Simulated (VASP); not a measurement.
# Zn2O (Pn-3m) in VASP: a series of runs

The runs below take Zn2O through single point, relaxation of cell and atoms, with PBEsol.

All numbers are computed with VASP 6.6.1; they aren't measurements. Logs are shortened: lines on timing, memory, paths and dates and some standing lists are left out, and cuts for length are marked.

**1. The cell of the first run**

It takes space group Pn-3m (No. 224, cubic). The conventional cell has a = 4.511 Å, b = 4.511 Å, c = 4.511 Å, α = 90.00°, β = 90.00°, γ = 90.00°. Within 2.6 Å of Zn (site symmetry -3m) lie 2 O at 1.95 Å. Within 2.6 Å of O (site symmetry -43m) lie 4 Zn at 1.95 Å.

**2. Single point, PBEsol**

File INCAR:

```
  ALGO = Normal
  EDIFF = 1E-6
  ENCUT = 520
  GGA = PS
  ISIF = 2
  ISMEAR = 0
  LASPH = T
  LCHARG = F
  LREAL = F
  LWAVE = F
  NBANDS = 39
  NELM = 100
  PREC = Accurate
  SIGMA = 0.1
```

File KPOINTS:

```
k-points
0
Gamma
  6 6 6
```

File POSCAR:

```
Zn2O
1.0
    4.5107883211      0.0000000000      0.0000000000
    0.0000000000      4.5107883211      0.0000000000
    0.0000000000      0.0000000000      4.5107883211
Zn O
4 2
Direct
    0.2500000000      0.2500000000      0.2500000000
    0.2500000000      0.7500000000      0.7500000000
    0.7500000000      0.7500000000      0.2500000000
    0.7500000000      0.2500000000      0.7500000000
    0.0000000000      0.0000000000      0.0000000000
    0.5000000000      0.5000000000      0.5000000000
```

Potentials or basis: VASP PAW PBE potentials, release 64 (Zn, O).

On the command line:

```bash
$ cat potpaw_PBE.64/Zn/POTCAR potpaw_PBE.64/O/POTCAR > POTCAR
$ mpirun -np 1 vasp_std > vasp.out
```

OUTCAR:

```text
EDIFF = 1E-6
   ENCUT = 520
   GGA = PS
   ISIF = 2
   ISMEAR = 0
   LASPH = T
   LREAL = F
   NELM = 100
   PREC = Accurate

 ion  position               nearest neighbor table
   1  0.250  0.250  0.250-   5 1.95   6 1.95
   2  0.250  0.750  0.750-   5 1.95   6 1.95
   3  0.750  0.750  0.250-   5 1.95   6 1.95
   4  0.750  0.250  0.750-   5 1.95   6 1.95
   5  0.000  0.000  0.000-   1 1.95   2 1.95   3 1.95   4 1.95
   6  0.500  0.500  0.500-   1 1.95   2 1.95   3 1.95   4 1.95

  LATTYP: Found a simple cubic cell.
 ALAT       =     4.5107883211

  Lattice vectors:

 A1 = (   4.5107883211,   0.0000000000,   0.0000000000)
 A2 = (   0.0000000000,   4.5107883211,   0.0000000000)
 A3 = (   0.0000000000,   0.0000000000,   4.5107883211)

Analysis of symmetry for initial positions (statically):
=====================================================================
 Subroutine PRICEL returns:
 Original cell was already a primitive cell.

 Routine SETGRP: Setting up the symmetry group for a
 simple cubic supercell.

 Subroutine GETGRP returns: Found 48 space group operations
 (whereof 24 operations were pure point group operations)
 out of a pool of 48 trial point group operations.

The static configuration has the point symmetry T_d .
 The point group associated with its full space group is O_h .

Analysis of symmetry for dynamics (positions and initial velocities):
=====================================================================
 Subroutine PRICEL returns:
 Original cell was already a primitive cell.

 Routine SETGRP: Setting up the symmetry group for a
 simple cubic supercell.

 Subroutine GETGRP returns: Found 48 space group operations
 (whereof 24 operations were pure point group operations)
 out of a pool of 48 trial point group operations.

The dynamic configuration has the point symmetry T_d .
 The point group associated with its full space group is O_h .

 Subroutine INISYM returns: Found 48 space group operations
 (whereof 24 operations are pure point group operations),
 and found     1 'primitive' translations

----------------------------------------------------------------------------------------

                                     Primitive cell

  volume of cell :      91.7820

  direct lattice vectors                    reciprocal lattice vectors
     4.510788321  0.000000000  0.000000000     0.221690740  0.000000000  0.000000000
     0.000000000  4.510788321  0.000000000     0.000000000  0.221690740  0.000000000
     0.000000000  0.000000000  4.510788321     0.000000000  0.000000000  0.221690740

  length of vectors
     4.510788321  4.510788321  4.510788321     0.221690740  0.221690740  0.221690740

  position of ions in fractional coordinates (direct lattice)
     0.250000000  0.250000000  0.250000000
     0.250000000  0.750000000  0.750000000
     0.750000000  0.750000000  0.250000000
     0.750000000  0.250000000  0.750000000
     0.000000000  0.000000000  0.000000000
     0.500000000  0.500000000  0.500000000

  ion indices of the primitive-cell ions
   primitive index   ion index
                 1           1
                 2           2
                 3           3
                 4           4
                 5           5
                 6           6

----------------------------------------------------------------------------------------

 KPOINTS: k-points

Automatic generation of k-mesh.
 Grid dimensions read from file:
 generate k-points for:    6    6    6

 Generating k-lattice:

  Cartesian coordinates                     Fractional coordinates (reciprocal lattice)
     0.036948457  0.000000000  0.000000000     0.166666667  0.000000000  0.000000000
     0.000000000  0.036948457  0.000000000     0.000000000  0.166666667  0.000000000
     0.000000000  0.000000000  0.036948457     0.000000000  0.000000000  0.166666667

  Length of vectors
     0.036948457  0.036948457  0.036948457

  Shift w.r.t. Gamma in fractional coordinates (k-lattice)
     0.000000000  0.000000000  0.000000000

 Subroutine IBZKPT returns following result:
 ===========================================

 Found     20 irreducible k-points:

 Following reciprocal coordinates:
            Coordinates               Weight
  0.000000  0.000000  0.000000      1.000000
  0.166667  0.000000  0.000000      6.000000
  0.333333  0.000000  0.000000      6.000000
  0.500000  0.000000  0.000000      3.000000
  0.166667  0.166667  0.000000     12.000000
  0.333333  0.166667  0.000000     24.000000
[... 12 lines left out ...]
  0.500000  0.500000  0.333333      6.000000
  0.500000  0.500000  0.500000      1.000000
   k-points           NKPTS =     20   k-points in BZ     NKDIM =     20   number of bands    NBANDS=     39
   number of dos      NEDOS =    301   number of ions     NIONS =      6
   total plane-waves  NPLWV =  46656
   dimension x,y,z NGX =    36 NGY =   36 NGZ =   36
   dimension x,y,z NGXF=    72 NGYF=   72 NGZF=   72
   ions per type =               4   2
   NGX,Y,Z   is equivalent  to a cutoff of  13.27, 13.27, 13.27 a.u.
   NGXF,Y,Z  is equivalent  to a cutoff of  26.54, 26.54, 26.54 a.u.
 SYSTEM =  unknown system
   PREC   = accura    normal or accurate (medium, high low for compatibility)
   ISTART =      0    job   : 0-new  1-cont  2-samecut
   ICHARG =      2    charge: 1-file 2-atom 10-const
   ISPIN  =      1    spin polarized calculation?
   LNONCOLLINEAR =      F non collinear calculations
   LSORBIT =      F    spin-orbit coupling
   LASPH  =      T    aspherical Exc in radial PAW
   ENCUT  =  520.0 eV  38.22 Ry    6.18 a.u.   8.39  8.39  8.39*2*pi/ulx,y,z
   NELM   =    100;   NELMIN=  2; NELMDL= -5     # of ELM steps
   EDIFF  = 0.1E-05   stopping-criterion for ELM
   LREAL  =      F    real-space projection
   EDIFFG = 0.1E-04   stopping-criterion for IOM
   NSW    =      0    number of steps for IOM
   IBRION =     -1    ionic relax: 0-MD 1-quasi-New 2-CG
   NFREE  =      0    steps in history (QN), initial steepest desc. (CG)
   ISIF   =      2    stress and relaxation
   ISYM   =      2    0-nonsym 1-usesym 2-fastsym
   POTIM  = 0.5000    time-step for ionic-motion
   TEBEG  =    0.0;   TEEND  =   0.0 temperature during run
   PSTRESS=    0.0 pullay stress
   NELECT =      60.0000    total number of electrons
   NUPDOWN=      -1.0000    fix difference up-down
   EMIN   =  10.00;   EMAX   =-10.00  energy-range for DOS
   EFERMI =   0.00;   METHOD = LEGACY
   ISMEAR =     0;   SIGMA  =   0.10  broadening in eV -4-tet -1-fermi 0-gaus
   EFERMI_NEDOS =   21; number of points for ismear=-14 and -15
   IALGO  =     38    algorithm
   IMIX   =      4    mixing-type and parameters
     AMIX     =   0.40;   BMIX     =  1.00
     AMIX_MAG =   1.60;   BMIX_MAG =  1.00
  volume/ion in A,a.u.               =      15.30       103.23
  Fermi-wavevector in a.u.,A,eV,Ry     =   1.420821  2.684963 27.466533  2.018733
  Thomas-Fermi vector in A             =   2.541696
   LORBIT       =      0    0 simple, 1 ext, 2 COOP (PROOUT), +10 PAW based schemes
   GGA     = PS    functional components
   LHFCALC =     F    Hartree Fock is set to
   AEXX    =    0.0000 exact exchange contribution
   IVDW    =     0    specifies the selected vdW correction
   LEPSILON=     F    determine dielectric tensor
   LRPA    =     F    only Hartree local field effects (RPA)
 non-spin polarized calculation
 Gauss-broadening in eV      SIGMA  =   0.10
  energy-cutoff  :      520.00
  volume of cell :       91.78
 maximum number of plane-waves:      2517
 NGX is ok and might be reduce to    36
   NGX = 17   NGY = 17   NGZ = 17

 number of electron      60.0000107 magnetization

 Free energy of the ion-electron system (eV)
  ---------------------------------------------------
  ext. energy  EPLUGINS =         0.00000000
  ---------------------------------------------------
  free energy    TOTEN  =       -18.76866084 eV

  energy without entropy =      -18.76494115  energy(sigma->0) =      -18.76680099

 E-fermi :   2.4160     XC(G=0): -10.6168

 val. band max:        2.3028354456   @ k =   0.1667   0.1667   0.1667
 cond. band min:       2.4700446465   @ k =   0.3333   0.0000   0.0000
 fundamental gap:      0.1672092010
 Fermi energy:         2.4160229574

 k-point     1 :       0.0000    0.0000    0.0000
  band No.  band energies     occupation
      1     -17.9629      2.00000
      2     -17.4068      2.00000
      3      -6.5839      2.00000
      4      -6.5839      2.00000
      5      -6.5839      2.00000
      6      -5.3886      2.00000
[... 31 lines left out ...]
     38       9.4636      0.00000
     39      10.9614      0.00000

 k-point     2 :       0.1667    0.0000    0.0000
  band No.  band energies     occupation
      1     -17.9245      2.00000
      2     -17.4425      2.00000
      3      -6.5102      2.00000
      4      -6.5102      2.00000
      5      -6.4935      2.00000
      6      -5.3123      2.00000
[... 31 lines left out ...]
     38      10.0122      0.00000
     39      11.1126      0.00000

 k-point     3 :       0.3333    0.0000    0.0000
  band No.  band energies     occupation
      1     -17.8205      2.00000
      2     -17.5419      2.00000
      3      -6.3157      2.00000
      4      -6.3157      2.00000
      5      -6.2264      2.00000
      6      -5.4185      2.00000
[... 31 lines left out ...]
     38       9.9295      0.00000
     39      10.7601      0.00000

 k-point     4 :       0.5000    0.0000    0.0000
  band No.  band energies     occupation
      1     -17.6802      2.00000
      2     -17.6802      2.00000
      3      -6.1581      2.00000
      4      -6.1581      2.00000
      5      -5.8140      2.00000
      6      -5.8140      2.00000
[... 31 lines left out ...]
     38       7.9446      0.00000
     39      11.5304      0.00000
[... 586 lines left out ...]
     38      10.9696      0.00000
     39      11.2188      0.00000

 k-point    19 :       0.5000    0.5000    0.3333
  band No.  band energies     occupation
      1     -17.8047      2.00000
      2     -17.4923      2.00000
      3      -6.4805      2.00000
      4      -6.4805      2.00000
      5      -6.3899      2.00000
      6      -5.2472      2.00000
[... 31 lines left out ...]
     38      11.2511      0.00000
     39      11.6090      0.00000

 k-point    20 :       0.5000    0.5000    0.5000
  band No.  band energies     occupation
      1     -17.8244      2.00000
      2     -17.4628      2.00000
      3      -6.4997      2.00000
      4      -6.4997      2.00000
      5      -6.4997      2.00000
      6      -5.2533      2.00000
[... 31 lines left out ...]
     38      12.1141      0.00000
     39      12.7220      0.00000

------------------------ aborting loop because EDIFF is reached ----------------------------------------

  FORCE on cell =-STRESS in cart. coord.  units (eV):
  Direction    XX          YY          ZZ          XY          YZ          ZX
  --------------------------------------------------------------------------------------
  -------------------------------------------------------------------------------------
  Total        0.4132731      0.4132731      0.4132731      0.0000000     -0.0000000      0.0000000
  in kB        7.2142363      7.2142363      7.2142363      0.0000000     -0.0000000      0.0000000
  external PRESSURE =       7.2142363 kB  Pullay stress =       0.0000000 kB

 VOLUME and BASIS-vectors are now :
 -----------------------------------------------------------------------------
  energy-cutoff  :      520.00
  volume of cell :       91.78
      direct lattice vectors                 reciprocal lattice vectors
     4.510788321  0.000000000  0.000000000     0.221690740  0.000000000  0.000000000
     0.000000000  4.510788321  0.000000000     0.000000000  0.221690740  0.000000000
     0.000000000  0.000000000  4.510788321     0.000000000  0.000000000  0.221690740

 POSITION                                       TOTAL-FORCE (eV/Angst)
 -----------------------------------------------------------------------------------
      1.12770      1.12770      1.12770        -0.000000     -0.000000     -0.000000
      1.12770      3.38309      3.38309        -0.000000     -0.000000      0.000000
      3.38309      3.38309      1.12770        -0.000000      0.000000     -0.000000
      3.38309      1.12770      3.38309         0.000000      0.000000      0.000000
      0.00000      0.00000      0.00000         0.000000     -0.000000      0.000000
      2.25539      2.25539      2.25539         0.000000     -0.000000     -0.000000
 -----------------------------------------------------------------------------------
    total drift:                                0.000000      0.000000      0.000000

  FREE ENERGIE OF THE ION-ELECTRON SYSTEM (eV)
  ---------------------------------------------------
  free  energy   TOTEN  =       -18.7686608381 eV

  energy  without entropy=      -18.7649411487  energy(sigma->0) =      -18.76680099
```

Run time: 1.7 min. Hardware: 1 thread of Intel Xeon 8259CL, shared host; peak memory 0.23 GiB.

What came out:

- Free energy: -18.7687 eV
- Pressure: 0.7 GPa
- Band gap on the k mesh: zero (bands 30 and 31 overlap by 1.46 eV)

Caveat: the PAW data sets were made with another functional, which shifts forces and pressure a little.

**3. Relaxation of cell and atoms, PBEsol**

This run uses another cell than the first one, of 11.11 Å³/atom.

File INCAR:

```
SYSTEM = Zn2O
PREC = Accurate
ENCUT = 600
EDIFF = 1E-6
ISMEAR = 0
SIGMA = 0.1
LREAL = .FALSE.
LASPH = .TRUE.
NELM = 100
ALGO = Normal
ISIF = 3
LWAVE = .FALSE.
LCHARG = .FALSE.
GGA = PS
IBRION = 2
NSW = 80
EDIFFG = -0.05
```

File KPOINTS:

```
regular mesh
0
G
  6 6 6
  0 0 0
```

POSCAR: that of step 2 with these lines changed.

```diff
@@ -2,5 +2,5 @@
 1.0
-    4.5107883211      0.0000000000      0.0000000000
-    0.0000000000      4.5107883211      0.0000000000
-    0.0000000000      0.0000000000      4.5107883211
+    4.0547033206      0.0000000000      0.0000000000
+    0.0000000000      4.0547033206      0.0000000000
+    0.0000000000      0.0000000000      4.0547033206
 Zn O
```

Potentials or basis: VASP PAW PBE potentials, release 64 (Zn, O).

On the command line:

```bash
$ cat potpaw_PBE.64/Zn/POTCAR potpaw_PBE.64/O/POTCAR > POTCAR
$ mpirun -np 1 vasp_std > vasp.out
```

It took 2.7 min on 1 thread of Intel Xeon 8259CL, shared host; peak memory 0.21 GiB.

Results (log left out):

| Quantity | Value |
| --- | --- |
| Free energy | -18.7491 eV |
| Relaxed volume | 15.33 Å³/atom |
| Relaxed cell | a = 4.514 Å, b = 4.514 Å, c = 4.514 Å, α = 90.00°, β = 90.00°, γ = 90.00° |
| Space group after relaxing (to 0.1 Å) | Pn-3m (No. 224) |
| Energy gained by relaxing | 564.4 meV/atom |
| Ionic steps | 3 |
| Pressure after relaxing | 0.3 GPa |
| Band gap on the k mesh | zero (bands 30 and 31 overlap by 1.46 eV) |

Step by step:
| step | energy change (eV) | largest force (eV/Å) | pressure (GPa) | volume (Å³) |
| --- | --- | --- | --- | --- |
| 1 | 0.0000 | 0.0000 | 56.47 | 66.66 |
| 2 | -2.5850 | 0.0000 | -11.24 | 112.03 |
| 3 | -3.3865 | 0.0000 | 0.31 | 91.98 |

Final structure:
```
Zn O
1.0
     4.51410    0.00000    0.00000
     0.00000    4.51410    0.00000
     0.00000    0.00000    4.51410
Zn O
4 2
Direct
  0.25000 0.25000 0.25000
  0.25000 0.75000 0.75000
  0.75000 0.75000 0.25000
  0.75000 0.25000 0.75000
  0.00000 0.00000 0.00000
  0.50000 0.50000 0.50000
```

Levels at points of the mesh, in eV from the Fermi level:
```tsv
k point	band 28	band 29	band 30	band 31	band 32	band 33
(0.00, 0.00, 0.00)	-4.54	-4.21	-0.97	-0.97	3.79	3.79
(0.50, 0.00, 0.00)	-4.67	-1.24	-1.24	1.25	1.25	3.20
(0.50, 0.50, 0.00)	-4.76	-1.47	-1.47	0.80	0.80	3.03
(0.50, 0.50, 0.50)	-5.17	0.28	0.28	0.28	1.20	1.20
```

Caveat: the volume moved by over 15 % at a fixed basis, so the end points are rough; the PAW data sets were made with another functional, which shifts forces and pressure a little. Zero-point motion and thermal expansion aren't in these numbers.

The gap in the log of VASP goes by the Fermi energy; the results here count the filled bands.